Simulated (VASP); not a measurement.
# MgSe (gw) (F-43m) in VASP: single point with PBEsol

Aim: the single point of MgSe (gw) with PBEsol.

All numbers are computed with VASP 6.6.1; they aren't measurements. Logs are shortened: lines on timing, memory, paths and dates and some standing lists are left out, and cuts for length are marked.

## 1. The cell of the first run

Symmetry: F-43m, No. 216, cubic system. The conventional cell has a = 5.937 Å, b = 5.937 Å, c = 5.937 Å, α = 90.00°, β = 90.00°, γ = 90.00°. Within 3.4 Å of Mg (site symmetry -43m) lie 4 Se at 2.57 Å. Se (site symmetry -43m) has 4 Mg at 2.57 Å within 3.4 Å.

## 2. Single point, PBEsol

INCAR

```
ALGO     = Normal         # electronic algorithm
EDIFF    = 1E-6           # SCF threshold, eV
ENCUT    = 600            # plane-wave cutoff, eV
GGA      = PS             # functional
GGA_COMPAT= F            
ISIF     = 2              # what is computed and relaxed
ISMEAR   = 0              # smearing method
LASPH    = T              # aspherical terms in the spheres
LCHARG   = F              # write CHGCAR
LREAL    = F              # projectors in reciprocal space
LWAVE    = F              # write WAVECAR
NBANDS   = 11             # bands
NELM     = 120            # most SCF steps
PREC     = Accurate       # precision mode
SIGMA    = 0.01           # smearing width, eV
```

KPOINTS

```
k-points
0
Gamma
  4 4 4
```

POSCAR

```
MgSe
1.0
    0.0000000000      2.9686116585      2.9686116585
    2.9686116585      0.0000000000      2.9686116585
    2.9686116585      2.9686116585      0.0000000000
Mg Se
1 1
Direct
    0.0000000000      0.0000000000      0.0000000000
    0.2500000000      0.2500000000      0.2500000000
```

Potentials or basis: VASP PAW PBE potentials, release 64 (Mg, Se).

Started as:

```bash
$ cat potpaw_PBE.64/Mg/POTCAR potpaw_PBE.64/Se/POTCAR > POTCAR
$ mpirun -np 1 vasp_std > vasp.out
```

OUTCAR:

```text
EDIFF = 1E-6
   ENCUT = 600
   GGA = PS
   ISIF = 2
   ISMEAR = 0
   LASPH = T
   LREAL = F
   NELM = 120
   PREC = Accurate

 ion  position               nearest neighbor table
   1  0.000  0.000  0.000-   2 2.57   2 2.57   2 2.57   2 2.57
   2  0.250  0.250  0.250-   1 2.57   1 2.57   1 2.57   1 2.57

  LATTYP: Found a face centered cubic cell.
 ALAT       =     5.9372233170

  Lattice vectors:

 A1 = (   0.0000000000,   2.9686116585,   2.9686116585)
 A2 = (   2.9686116585,   0.0000000000,   2.9686116585)
 A3 = (   2.9686116585,   2.9686116585,   0.0000000000)

Analysis of symmetry for initial positions (statically):
=====================================================================
 Subroutine PRICEL returns:
 Original cell was already a primitive cell.

 Routine SETGRP: Setting up the symmetry group for a
 face centered cubic supercell.

 Subroutine GETGRP returns: Found 24 space group operations
 (whereof 24 operations were pure point group operations)
 out of a pool of 48 trial point group operations.

The static configuration has the point symmetry T_d .

Analysis of symmetry for dynamics (positions and initial velocities):
=====================================================================
 Subroutine PRICEL returns:
 Original cell was already a primitive cell.

 Routine SETGRP: Setting up the symmetry group for a
 face centered cubic supercell.

 Subroutine GETGRP returns: Found 24 space group operations
 (whereof 24 operations were pure point group operations)
 out of a pool of 48 trial point group operations.

The dynamic configuration has the point symmetry T_d .

 Subroutine INISYM returns: Found 24 space group operations
 (whereof 24 operations are pure point group operations),
 and found     1 'primitive' translations

----------------------------------------------------------------------------------------

                                     Primitive cell

  volume of cell :      52.3227

  direct lattice vectors                    reciprocal lattice vectors
     0.000000000  2.968611658  2.968611658    -0.168428901  0.168428901  0.168428901
     2.968611658  0.000000000  2.968611658     0.168428901 -0.168428901  0.168428901
     2.968611658  2.968611658  0.000000000     0.168428901  0.168428901 -0.168428901

  length of vectors
     4.198250869  4.198250869  4.198250869     0.291727414  0.291727414  0.291727414

  position of ions in fractional coordinates (direct lattice)
     0.000000000  0.000000000  0.000000000
     0.250000000  0.250000000  0.250000000

  ion indices of the primitive-cell ions
   primitive index   ion index
                 1           1
                 2           2

----------------------------------------------------------------------------------------

 KPOINTS: k-points

Automatic generation of k-mesh.
 Grid dimensions read from file:
 generate k-points for:    4    4    4

 Generating k-lattice:

  Cartesian coordinates                     Fractional coordinates (reciprocal lattice)
    -0.042107225  0.042107225  0.042107225     0.250000000  0.000000000  0.000000000
     0.042107225 -0.042107225  0.042107225     0.000000000  0.250000000  0.000000000
     0.042107225  0.042107225 -0.042107225     0.000000000  0.000000000  0.250000000

  Length of vectors
     0.072931854  0.072931854  0.072931854

  Shift w.r.t. Gamma in fractional coordinates (k-lattice)
     0.000000000  0.000000000  0.000000000

 Subroutine IBZKPT returns following result:
 ===========================================

 Found      8 irreducible k-points:

 Following reciprocal coordinates:
            Coordinates               Weight
  0.000000  0.000000  0.000000      1.000000
  0.250000  0.000000  0.000000      8.000000
  0.500000  0.000000  0.000000      4.000000
  0.250000  0.250000  0.000000      6.000000
  0.500000  0.250000  0.000000     24.000000
 -0.250000  0.250000  0.000000     12.000000
  0.500000  0.500000  0.000000      3.000000
 -0.250000  0.500000  0.250000      6.000000
   k-points           NKPTS =      8   k-points in BZ     NKDIM =      8   number of bands    NBANDS=     11
   number of dos      NEDOS =    301   number of ions     NIONS =      2
   total plane-waves  NPLWV =  46656
   dimension x,y,z NGX =    36 NGY =   36 NGZ =   36
   dimension x,y,z NGXF=    72 NGYF=   72 NGZF=   72
   ions per type =               1   1
   NGX,Y,Z   is equivalent  to a cutoff of  14.26, 14.26, 14.26 a.u.
   NGXF,Y,Z  is equivalent  to a cutoff of  28.51, 28.51, 28.51 a.u.
 SYSTEM =  unknown system
   PREC   = accura    normal or accurate (medium, high low for compatibility)
   ISTART =      0    job   : 0-new  1-cont  2-samecut
   ICHARG =      2    charge: 1-file 2-atom 10-const
   ISPIN  =      1    spin polarized calculation?
   LNONCOLLINEAR =      F non collinear calculations
   LSORBIT =      F    spin-orbit coupling
   LASPH  =      T    aspherical Exc in radial PAW
   ENCUT  =  600.0 eV  44.10 Ry    6.64 a.u.   8.38  8.38  8.38*2*pi/ulx,y,z
   NELM   =    120;   NELMIN=  2; NELMDL= -5     # of ELM steps
   EDIFF  = 0.1E-05   stopping-criterion for ELM
   LREAL  =      F    real-space projection
   EDIFFG = 0.1E-04   stopping-criterion for IOM
   NSW    =      0    number of steps for IOM
   IBRION =     -1    ionic relax: 0-MD 1-quasi-New 2-CG
   NFREE  =      0    steps in history (QN), initial steepest desc. (CG)
   ISIF   =      2    stress and relaxation
   ISYM   =      2    0-nonsym 1-usesym 2-fastsym
   POTIM  = 0.5000    time-step for ionic-motion
   TEBEG  =    0.0;   TEEND  =   0.0 temperature during run
   PSTRESS=    0.0 pullay stress
   NELECT =       8.0000    total number of electrons
   NUPDOWN=      -1.0000    fix difference up-down
   EMIN   =  10.00;   EMAX   =-10.00  energy-range for DOS
   EFERMI =   0.00;   METHOD = LEGACY
   ISMEAR =     0;   SIGMA  =   0.01  broadening in eV -4-tet -1-fermi 0-gaus
   EFERMI_NEDOS =   21; number of points for ismear=-14 and -15
   IALGO  =     38    algorithm
   IMIX   =      4    mixing-type and parameters
     AMIX     =   0.40;   BMIX     =  1.00
     AMIX_MAG =   1.60;   BMIX_MAG =  1.00
  volume/ion in A,a.u.               =      26.16       176.55
  Fermi-wavevector in a.u.,A,eV,Ry     =   0.875403  1.654272 10.426562  0.766331
  Thomas-Fermi vector in A             =   1.995069
   LORBIT       =      0    0 simple, 1 ext, 2 COOP (PROOUT), +10 PAW based schemes
   GGA     = PS    functional components
   LHFCALC =     F    Hartree Fock is set to
   AEXX    =    0.0000 exact exchange contribution
   IVDW    =     0    specifies the selected vdW correction
   LEPSILON=     F    determine dielectric tensor
   LRPA    =     F    only Hartree local field effects (RPA)
 non-spin polarized calculation
 Gauss-broadening in eV      SIGMA  =   0.01
  energy-cutoff  :      600.00
  volume of cell :       52.32
 maximum number of plane-waves:      1807
 NGX is ok and might be reduce to    36
   NGX = 17   NGY = 17   NGZ = 17

 number of electron       8.0000000 magnetization

 Free energy of the ion-electron system (eV)
  ---------------------------------------------------
  ext. energy  EPLUGINS =         0.00000000
  ---------------------------------------------------
  free energy    TOTEN  =        -7.98259389 eV

  energy without entropy =       -7.98259389  energy(sigma->0) =       -7.98259389

 E-fermi :   0.6796     XC(G=0):  -8.3660

 val. band max:        0.6255772173   @ k =   0.0000   0.0000   0.0000
 cond. band min:       3.1397161267   @ k =   0.0000   0.0000   0.0000
 fundamental gap:      2.5141389094
 Fermi energy:         0.6795948415

 k-point     1 :       0.0000    0.0000    0.0000
  band No.  band energies     occupation
      1     -11.0114      2.00000
      2       0.6256      2.00000
      3       0.6256      2.00000
      4       0.6256      2.00000
      5       3.1397      0.00000
      6       7.6829      0.00000
      7       7.6829      0.00000
      8       7.6829      0.00000
      9      10.8738      0.00000
     10      10.8738      0.00000
     11      12.1844      0.00000

 k-point     2 :       0.2500    0.0000    0.0000
  band No.  band energies     occupation
      1     -10.7465      2.00000
      2      -1.3922      2.00000
      3       0.4270      2.00000
      4       0.4270      2.00000
      5       4.7062      0.00000
      6       7.7116      0.00000
      7       7.9348      0.00000
      8       7.9348      0.00000
      9      10.2877      0.00000
     10      10.2877      0.00000
     11      11.3391      0.00000

 k-point     3 :       0.5000    0.0000    0.0000
  band No.  band energies     occupation
      1     -10.4421      2.00000
      2      -2.6421      2.00000
      3       0.2544      2.00000
      4       0.2544      2.00000
      5       4.7602      0.00000
      6       7.4761      0.00000
      7       7.4761      0.00000
      8       8.6472      0.00000
      9      12.0823      0.00000
     10      13.3948      0.00000
     11      13.3948      0.00000

 k-point     4 :       0.2500    0.2500    0.0000
  band No.  band energies     occupation
      1     -10.6591      2.00000
      2      -1.3018      2.00000
      3      -0.0054      2.00000
      4      -0.0054      2.00000
      5       5.1041      0.00000
      6       6.2152      0.00000
      7       8.2810      0.00000
      8       9.2706      0.00000
      9       9.2706      0.00000
     10      11.8815      0.00000
     11      14.7302      0.00000

 k-point     5 :       0.5000    0.2500    0.0000
  band No.  band energies     occupation
      1     -10.3539      2.00000
      2      -2.1858      2.00000
      3      -0.8102      2.00000
      4      -0.1621      2.00000
      5       5.1233      0.00000
      6       6.9370      0.00000
      7       8.3078      0.00000
      8       9.1451      0.00000
      9      11.2794      0.00000
     10      13.2985      0.00000
     11      14.3096      0.00000

 k-point     6 :      -0.2500    0.2500    0.0000
  band No.  band energies     occupation
      1     -10.4548      2.00000
      2      -1.9665      2.00000
      3      -0.8868      2.00000
      4       0.2316      2.00000
      5       6.0715      0.00000
      6       6.8617      0.00000
      7       7.9333      0.00000
      8       8.5255      0.00000
      9       9.8263      0.00000
     10      12.4641      0.00000
     11      13.8607      0.00000

 k-point     7 :       0.5000    0.5000    0.0000
  band No.  band energies     occupation
      1     -10.2567      2.00000
      2      -2.3565      2.00000
      3      -0.5036      2.00000
      4      -0.5036      2.00000
      5       3.8987      0.00000
      6       5.4333      0.00000
      7      11.2598      0.00000
      8      11.8196      0.00000
      9      11.8196      0.00000
     10      14.2073      0.00000
     11      14.2074      0.00000

 k-point     8 :      -0.2500    0.5000    0.2500
  band No.  band energies     occupation
      1     -10.2504      2.00000
      2      -1.8822      2.00000
      3      -1.2992      2.00000
      4      -0.8104      2.00000
      5       5.6939      0.00000
      6       7.7512      0.00000
      7       8.0701      0.00000
      8       8.2168      0.00000
      9      12.0708      0.00000
     10      13.3598      0.00000
     11      14.1399      0.00000

------------------------ aborting loop because EDIFF is reached ----------------------------------------

  FORCE on cell =-STRESS in cart. coord.  units (eV):
  Direction    XX          YY          ZZ          XY          YZ          ZX
  --------------------------------------------------------------------------------------
  -------------------------------------------------------------------------------------
  Total        0.0363965      0.0363965      0.0363965     -0.0000000      0.0000000     -0.0000000
  in kB        1.1144995      1.1144995      1.1144995     -0.0000000      0.0000000     -0.0000000
  external PRESSURE =       1.1144995 kB  Pullay stress =       0.0000000 kB

 VOLUME and BASIS-vectors are now :
 -----------------------------------------------------------------------------
  energy-cutoff  :      600.00
  volume of cell :       52.32
      direct lattice vectors                 reciprocal lattice vectors
     0.000000000  2.968611658  2.968611658    -0.168428901  0.168428901  0.168428901
     2.968611658  0.000000000  2.968611658     0.168428901 -0.168428901  0.168428901
     2.968611658  2.968611658  0.000000000     0.168428901  0.168428901 -0.168428901

 POSITION                                       TOTAL-FORCE (eV/Angst)
 -----------------------------------------------------------------------------------
      0.00000      0.00000      0.00000         0.000000     -0.000000     -0.000000
      1.48431      1.48431      1.48431        -0.000000      0.000000      0.000000
 -----------------------------------------------------------------------------------
    total drift:                                0.000000      0.000000      0.000000

  FREE ENERGIE OF THE ION-ELECTRON SYSTEM (eV)
  ---------------------------------------------------
  free  energy   TOTEN  =        -7.9825938866 eV

  energy  without entropy=       -7.9825938866  energy(sigma->0) =       -7.98259389
```

Run time: 5.2 s. Hardware: 1 thread of Intel Xeon 6975P-C (Granite Rapids), shared host; peak memory 0.2 GiB.

Results:

```yaml
Free_energy: -7.9826 eV
Pressure: 0.1 GPa
Band_gap_on_the_k_mesh: 2.51 eV, direct
```

Levels at points of the mesh, in eV from the valence-band top:
| k point | band 1 | band 2 | band 3 | band 4 | band 5 | band 6 | band 7 | band 8 |
| --- | --- | --- | --- | --- | --- | --- | --- | --- |
| (0.00, 0.00, 0.00) | -11.64 | 0.00 | 0.00 | 0.00 | 2.51 | 7.06 | 7.06 | 7.06 |
| (0.50, 0.00, 0.00) | -11.07 | -3.27 | -0.37 | -0.37 | 4.13 | 6.85 | 6.85 | 8.02 |
| (0.50, 0.50, 0.00) | -10.88 | -2.98 | -1.13 | -1.13 | 3.27 | 4.81 | 10.63 | 11.19 |

Caveat: the k points lie up to 0.46 Å⁻¹ apart; the PAW data sets were made with another functional, which shifts forces and pressure a little.
